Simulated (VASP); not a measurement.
# KC (P6/mmm) in VASP: relaxation of cell and atoms with PBE

Aim: the relaxation of cell and atoms of KC with PBE.

All numbers are computed with VASP 6.6.1; they aren't measurements. Logs are shortened: lines on timing, memory, paths and dates and some standing lists are left out, and cuts for length are marked.

## Step 1: The cell of the first run

It takes space group P6/mmm (No. 191, hexagonal). The conventional cell has a = 3.370 Å, b = 3.370 Å, c = 5.311 Å, α = 90.00°, β = 90.00°, γ = 120.00°. Within 3.5 Å of K (site symmetry 6/mmm) lie 2 C at 2.66 Å and 6 K at 3.37 Å. C (site symmetry 6/mmm) has 2 K at 2.66 Å and 6 C at 3.37 Å within 3.5 Å.

The cell was generated, and may not be a known phase.

## Step 2: Relaxation of cell and atoms, PBE

INCAR

```
SYSTEM = KC
PREC     = Accurate       ! precision mode
ENCUT    = 600            ! plane-wave cutoff, eV
EDIFF    = 1E-7           ! SCF threshold, eV
ISMEAR   = 0              ! smearing method
SIGMA    = 0.2            ! smearing width, eV
LREAL    = .False.        ! projectors in reciprocal space
LASPH    = .True.         ! aspherical terms in the spheres
NELM     = 120            ! most SCF steps
ALGO     = Normal         ! electronic algorithm
ISIF     = 3              ! what is computed and relaxed
LWAVE    = .False.        ! write WAVECAR
LCHARG   = .False.        ! write CHGCAR
GGA      = PE             ! functional
IBRION   = 2              ! ionic algorithm
NSW      = 36             ! ionic steps
EDIFFG   = -0.08          ! ionic threshold
GGA_COMPAT= .False.      
NELMIN   = 4
```

KPOINTS

```
regular mesh
0
Gamma
  7 7 4
  0 0 0
```

POSCAR

```
KC
1.0
    3.3703296400      0.0000000000      0.0000000000
   -1.6851648200      2.9187910900      0.0000000000
    0.0000000000      0.0000000000      5.3108348700
K C
1 1
Direct
    0.0000000000      0.0000000000      0.5000000000
    0.0000000000      0.0000000000      0.0000000000
```

Potentials or basis: VASP PAW PBE potentials, release 64 (K_sv, C).

Command:

```sh
$ cat potpaw_PBE.64/K_sv/POTCAR potpaw_PBE.64/C/POTCAR > POTCAR
$ mpirun -np 1 vasp_std > vasp.out
```

OUTCAR:

```text
SYSTEM = KC
   PREC = Accurate
   ENCUT = 600
   EDIFF = 1E-7
   ISMEAR = 0
   LREAL = .False.
   LASPH = .True.
   NELM = 120
   ISIF = 3
   GGA = PE
   IBRION = 2
   NSW = 36
   EDIFFG = -0.08
   NELMIN = 4

 ion  position               nearest neighbor table
   1  0.000  0.000  0.500-   2 2.66   2 2.66
   2  0.000  0.000  0.000-   1 2.66   1 2.66

  LATTYP: Found a hexagonal cell.
 ALAT       =     3.3703296400
 C/A-ratio  =     1.5757612570

  Lattice vectors:

 A1 = (   3.3703296400,   0.0000000000,   0.0000000000)
 A2 = (  -1.6851648200,   2.9187910900,   0.0000000000)
 A3 = (   0.0000000000,   0.0000000000,   5.3108348700)

Analysis of symmetry for initial positions (statically):
=====================================================================
 Subroutine PRICEL returns:
 Original cell was already a primitive cell.

 Routine SETGRP: Setting up the symmetry group for a
 hexagonal supercell.

 Subroutine GETGRP returns: Found 24 space group operations
 (whereof 24 operations were pure point group operations)
 out of a pool of 24 trial point group operations.

The static configuration has the point symmetry D_6h.

Analysis of symmetry for dynamics (positions and initial velocities):
=====================================================================
 Subroutine PRICEL returns:
 Original cell was already a primitive cell.

 Routine SETGRP: Setting up the symmetry group for a
 hexagonal supercell.

 Subroutine GETGRP returns: Found 24 space group operations
 (whereof 24 operations were pure point group operations)
 out of a pool of 24 trial point group operations.

The dynamic configuration has the point symmetry D_6h.

 Subroutine INISYM returns: Found 24 space group operations
 (whereof 24 operations are pure point group operations),
 and found     1 'primitive' translations

----------------------------------------------------------------------------------------

                                     Primitive cell

  volume of cell :      52.2442

  direct lattice vectors                    reciprocal lattice vectors
     3.370329640  0.000000000  0.000000000     0.296706882  0.171303798  0.000000000
    -1.685164820  2.918791090  0.000000000     0.000000000  0.342607596  0.000000000
     0.000000000  0.000000000  5.310834870     0.000000000  0.000000000  0.188294312

  length of vectors
     3.370329640  3.370329642  5.310834870     0.342607597  0.342607596  0.188294312

  position of ions in fractional coordinates (direct lattice)
     0.000000000  0.000000000  0.500000000
     0.000000000  0.000000000  0.000000000

  ion indices of the primitive-cell ions
   primitive index   ion index
                 1           1
                 2           2

----------------------------------------------------------------------------------------

 KPOINTS: regular mesh

Automatic generation of k-mesh.
 Grid dimensions read from file:
 generate k-points for:    7    7    4

 Generating k-lattice:

  Cartesian coordinates                     Fractional coordinates (reciprocal lattice)
     0.042386697  0.024471971  0.000000000     0.142857143  0.000000000  0.000000000
     0.000000000  0.048943942  0.000000000     0.000000000  0.142857143  0.000000000
     0.000000000  0.000000000  0.047073578     0.000000000  0.000000000  0.250000000

  Length of vectors
     0.048943942  0.048943942  0.047073578

  Shift w.r.t. Gamma in fractional coordinates (k-lattice)
     0.000000000  0.000000000  0.000000000

 Subroutine IBZKPT returns following result:
 ===========================================

[... 54 lines left out ...]
   POTIM  = 0.5000    time-step for ionic-motion
   TEBEG  =    0.0;   TEEND  =   0.0 temperature during run
   PSTRESS=    0.0 pullay stress
   NELECT =      13.0000    total number of electrons
   NUPDOWN=      -1.0000    fix difference up-down
   EMIN   =  10.00;   EMAX   =-10.00  energy-range for DOS
   EFERMI =   0.00;   METHOD = LEGACY
   ISMEAR =     0;   SIGMA  =   0.20  broadening in eV -4-tet -1-fermi 0-gaus
   EFERMI_NEDOS =   21; number of points for ismear=-14 and -15
   IALGO  =     38    algorithm
   IMIX   =      4    mixing-type and parameters
     AMIX     =   0.40;   BMIX     =  1.00
     AMIX_MAG =   1.60;   BMIX_MAG =  1.00
  volume/ion in A,a.u.               =      26.12       176.28
  Fermi-wavevector in a.u.,A,eV,Ry     =   1.029698  1.945847 14.425959  1.060278
  Thomas-Fermi vector in A             =   2.163759
   LORBIT       =      0    0 simple, 1 ext, 2 COOP (PROOUT), +10 PAW based schemes
   GGA     = PE    functional components
   LHFCALC =     F    Hartree Fock is set to
   AEXX    =    0.0000 exact exchange contribution
   IVDW    =     0    specifies the selected vdW correction
   LEPSILON=     F    determine dielectric tensor
   LRPA    =     F    only Hartree local field effects (RPA)
 conjugate gradient relaxation of ions
 non-spin polarized calculation
 Gauss-broadening in eV      SIGMA  =   0.20
  energy-cutoff  :      600.00
  volume of cell :       52.24
 maximum number of plane-waves:      1773
 NGX is ok and might be reduce to    28

--------------------------------------- Ionic step        1  -------------------------------------------

 number of electron      13.0000001 magnetization

 Free energy of the ion-electron system (eV)
  ---------------------------------------------------
  ext. energy  EPLUGINS =         0.00000000
  ---------------------------------------------------
  free energy    TOTEN  =        -3.99822138 eV

  energy without entropy =       -3.94383644  energy(sigma->0) =       -3.97102891

------------------------ aborting loop because EDIFF is reached ----------------------------------------

  FORCE on cell =-STRESS in cart. coord.  units (eV):
  Direction    XX          YY          ZZ          XY          YZ          ZX
  --------------------------------------------------------------------------------------
  -------------------------------------------------------------------------------------
  Total       -0.1448473     -0.1448473     -0.4634709      0.0000000     -0.0000000      0.0000000
  in kB       -4.4420421     -4.4420422    -14.2132991      0.0000000     -0.0000000      0.0000000
  external PRESSURE =      -7.6991278 kB  Pullay stress =       0.0000000 kB

 VOLUME and BASIS-vectors are now :
 -----------------------------------------------------------------------------
  energy-cutoff  :      600.00
  volume of cell :       52.24
      direct lattice vectors                 reciprocal lattice vectors
     3.370329640  0.000000000  0.000000000     0.296706882  0.171303798  0.000000000
    -1.685164820  2.918791090  0.000000000     0.000000000  0.342607596  0.000000000
     0.000000000  0.000000000  5.310834870     0.000000000  0.000000000  0.188294312

 POSITION                                       TOTAL-FORCE (eV/Angst)
 -----------------------------------------------------------------------------------
      0.00000      0.00000      2.65542        -0.000000      0.000000      0.000000
      0.00000      0.00000      0.00000         0.000000      0.000000      0.000000
 -----------------------------------------------------------------------------------
    total drift:                               -0.000000     -0.000000      0.000000

  FREE ENERGIE OF THE ION-ELECTRON SYSTEM (eV)
  ---------------------------------------------------
  free  energy   TOTEN  =        -3.9982213774 eV

  energy  without entropy=       -3.9438364429  energy(sigma->0) =       -3.97102891

--------------------------------------- Ionic step        2  -------------------------------------------

 number of electron      13.0000000 magnetization

 Free energy of the ion-electron system (eV)
  ---------------------------------------------------
  ext. energy  EPLUGINS =         0.00000000
  ---------------------------------------------------
  free energy    TOTEN  =        -4.00218685 eV

  energy without entropy =       -3.94855057  energy(sigma->0) =       -3.97536871

 E-fermi :   0.7486     XC(G=0):  -7.9473

 val. band max:        0.7467131732   @ k =   0.2857   0.2857   0.0000
 cond. band min:       0.7894176140   @ k =   0.1429   0.1429   0.0000
 fundamental gap:      0.0427044408
 Fermi energy:         0.7485992175

 k-point     1 :       0.0000    0.0000    0.0000
  band No.  band energies     occupation
      1     -30.8802      2.00000
      2     -14.1903      2.00000
      3     -13.9998      2.00000
      4     -13.9998      2.00000
      5      -8.2884      2.00000
      6       0.4088      1.98372
      7       1.2431      0.00047
      8       2.6849      0.00000
      9       2.6849      0.00000
     10       6.5545      0.00000
[... 287 lines left out ...]
 k-point    24 :       0.2857    0.2857    0.5000
  band No.  band energies     occupation
      1     -30.7066      2.00000
      2     -14.7967      2.00000
      3     -14.5388      2.00000
      4     -14.0461      2.00000
      5      -6.6938      2.00000
      6      -0.2597      2.00000
      7       0.3928      1.98814
      8       0.5837      1.75638
      9       4.5195      0.00000
     10       4.7341      0.00000

------------------------ aborting loop because EDIFF is reached ----------------------------------------

  FORCE on cell =-STRESS in cart. coord.  units (eV):
  Direction    XX          YY          ZZ          XY          YZ          ZX
  --------------------------------------------------------------------------------------
  -------------------------------------------------------------------------------------
  Total       -0.1438947     -0.1438947     -0.0591315      0.0000000     -0.0000000     -0.0000000
  in kB       -4.4940704     -4.4940705     -1.8467749      0.0000000     -0.0000000     -0.0000000
  external PRESSURE =      -3.6116386 kB  Pullay stress =       0.0000000 kB

 VOLUME and BASIS-vectors are now :
 -----------------------------------------------------------------------------
  energy-cutoff  :      600.00
  volume of cell :       51.30
      direct lattice vectors                 reciprocal lattice vectors
     3.358554018  0.000000000  0.000000000     0.297747184  0.171904416  0.000000000
    -1.679277009  2.908593102  0.000000000     0.000000000  0.343808833  0.000000000
     0.000000000 -0.000000000  5.251462211     0.000000000  0.000000000  0.190423155

 POSITION                                       TOTAL-FORCE (eV/Angst)
 -----------------------------------------------------------------------------------
      3.35855     -0.00000      2.62573        -0.000000     -0.000000      0.000000
      0.00000      0.00000      0.00000         0.000000      0.000000      0.000000
 -----------------------------------------------------------------------------------
    total drift:                                0.000000     -0.000000      0.000000

  FREE ENERGIE OF THE ION-ELECTRON SYSTEM (eV)
  ---------------------------------------------------
  free  energy   TOTEN  =        -4.0021868501 eV

  energy  without entropy=       -3.9485505668  energy(sigma->0) =       -3.97536871

 reached required accuracy - stopping structural energy minimisation
```

Run time: 35 s. Hardware: 1 thread of Intel Xeon (Emerald Rapids), shared host; peak memory 0.18 GiB.

Results:

* Free energy: -4.0022 eV
* Relaxed volume: 25.65 Å³/atom
* Relaxed cell: a = 3.359 Å, b = 3.359 Å, c = 5.251 Å, α = 90.00°, β = 90.00°, γ = 120.00°
* Space group after relaxing (to 0.1 Å): P6/mmm (No. 191)
* Energy gained by relaxing: 2.0 meV/atom
* Ionic steps: 2
* Pressure after relaxing: -0.4 GPa
* Band gap on the k mesh: zero (an odd number of electrons rules out a gap without spin polarisation)

The path:
| step | energy change (eV) | largest force (eV/Å) | pressure (GPa) | volume (Å³) |
| --- | --- | --- | --- | --- |
| 1 | 0.0000 | 0.0000 | -0.77 | 52.24 |
| 2 | -0.0040 | 0.0000 | -0.36 | 51.30 |

Final structure:
```yaml
crystal:
  lattice:
    - [3.35855, 0.00000, 0.00000]
    - [-1.67928, 2.90859, 0.00000]
    - [0.00000, 0.00000, 5.25146]
  atoms:
    - { symbol: K, position: [0.00000, 0.00000, 0.50000] }
    - { symbol: C, position: [0.00000, 0.00000, 0.00000] }
```

Caveat: an odd number of electrons without spin polarisation forces a metal; a magnetic or distorted state may lie lower.

The gap in the log of VASP goes by the Fermi energy; the results here count the filled bands.